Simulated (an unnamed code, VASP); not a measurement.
Two plane-wave programs on BaTiO3

```
Ba Ti O
1.0
     3.72890   -0.42193    0.02237
    -0.28447    3.27547    3.11008
     0.31643   -2.75371    2.58992
Ba Ti O
1 1 3
Direct
  0.00364 0.99727 0.99850
  0.50025 0.51161 0.51018
  0.99835 0.49282 0.49504
  0.49991 0.50154 0.99454
  0.49786 0.99299 0.49796
```

Alike in both runs: functional PBE; k mesh 7 × 6 × 7; occupations fermi-dirac, width 0.05 eV; no spin polarisation.

```csv
,VASP,unnamed code
version,VASP 6.6.1,unnamed code
potentials or method,"VASP PAW PBE potentials, release 64 (Ba_sv, Ti_sv, O)",unnamed-code PAW
plane-wave cutoff (eV),520,420
valence electrons in the cell,40,40
task,single point,band structure
```

The unnamed code gave:

```
gap on the k mesh at the Fermi level (eV)                     : 0.61
least direct gap on the mesh (eV)                             : 0.70
pressure (GPa)                                                : 17.4
traceless stress, the component that is largest in VASP (GPa) : 25.96
rms of the force components (eV/Å)                            : 0.265
```

Q: Estimate VASP's values.

A: gap on the k mesh at the Fermi level (eV): 0.53; least direct gap on the mesh (eV): 0.64; pressure (GPa): 20.0; traceless stress, the component that is largest in VASP (GPa): 27.46; rms of the force components (eV/Å): 0.277.

Atom by atom the forces differ by 0.019 eV/Å (rms over components).

Spin-orbit coupling is off throughout.

How long it took:

|  | VASP | unnamed code |
| --- | --- | --- |
| wall time | not given | 28 s |
| run on | 1 core | 2 threads |
| processor | Intel Xeon 8259CL | Arm Neoverse V1 |
| launch command | `mpirun -np 1 vasp_std > vasp.out` | `dft run input.yaml --threads 2 --pin off --max-ram 5632MiB --backend cpu --events-out ev --progress --plain --runs-dir out` |

Each run was timed once on a host shared with other jobs, which can slow it. A run may also have computed things that aren't shown. The unnamed code was a development build.
